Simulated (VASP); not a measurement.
A run of VASP 6.6.1 is set up as follows.

INCAR

```
SYSTEM = Si2C3
PREC = Accurate
ENCUT = 600
EDIFF = 1E-7
ISMEAR = 0
SIGMA = 0.2
LREAL = .FALSE.
LASPH = .TRUE.
NELM = 120
ALGO = Normal
ISIF = 3
LWAVE = .FALSE.
LCHARG = .FALSE.
GGA = PE
IBRION = 2
NSW = 36
EDIFFG = -0.08
GGA_COMPAT = .FALSE.
NELMIN = 4
```

File KPOINTS:

```
Automatic mesh
0
G
  4 4 4
  0 0 0
```

POSCAR

```
Si2C3
1.0
    4.5797670500      0.0000000000      0.0000000000
    0.0000000000      4.5797670500      0.0000000000
    0.0000000000      0.0000000000      3.8031102700
Si C
2 3
Direct
    0.0000000000      0.0000000000      0.0000000000
    0.5000000000      0.5000000000      0.5000000000
    0.5000000000      0.0000000000      0.5000000000
    0.0000000000      0.5000000000      0.5000000000
    0.5000000000      0.5000000000      0.0000000000
```

Potentials or basis: VASP PAW PBE potentials, release 64 (Si, C).

Run with:

```sh
$ cat potpaw_PBE.64/Si/POTCAR potpaw_PBE.64/C/POTCAR > POTCAR
$ mpirun -np 1 vasp_std > vasp.out
```

Q: Predict the relaxed volume.

A: 10.60 Å³/atom.

Q: Predict the band gap on the k mesh.

A: Zero (bands 10 and 11 overlap by 0.75 eV).

Q: Estimate the relaxed cell.

A: a = 3.769 Å, b = 3.769 Å, c = 3.732 Å, α = 90.00°, β = 90.00°, γ = 90.00°.

Q: Predict the space group after relaxing (to 0.1 Å).

A: Pm-3m (No. 221).

Final structure:
```xyz
5
Lattice="3.7686 0.0000 0.0000 0.0000 3.7686 0.0000 0.0000 0.0000 3.7322" Properties=species:S:1:pos:R:3 pbc="T T T"
Si    0.0000    3.7686    0.0000
Si    1.8843    1.8843    1.8661
C     1.8843    3.7686    1.8661
C     0.0000    1.8843    1.8661
C     1.8843    1.8843    3.7322
```

Caveat: the k points lie up to 0.42 Å⁻¹ apart in the final cell, too coarse for converged energies and pressures of a metal; the volume moved by over 15 % at a fixed basis, so the end points are rough; semilocal functionals underestimate gaps, and a narrow one can read as zero.

The PBE cell relaxation behind this (5 atoms in its input) took 4.4 min of wall time on one MPI rank of Intel Xeon 8481C. The host was shared with other jobs.
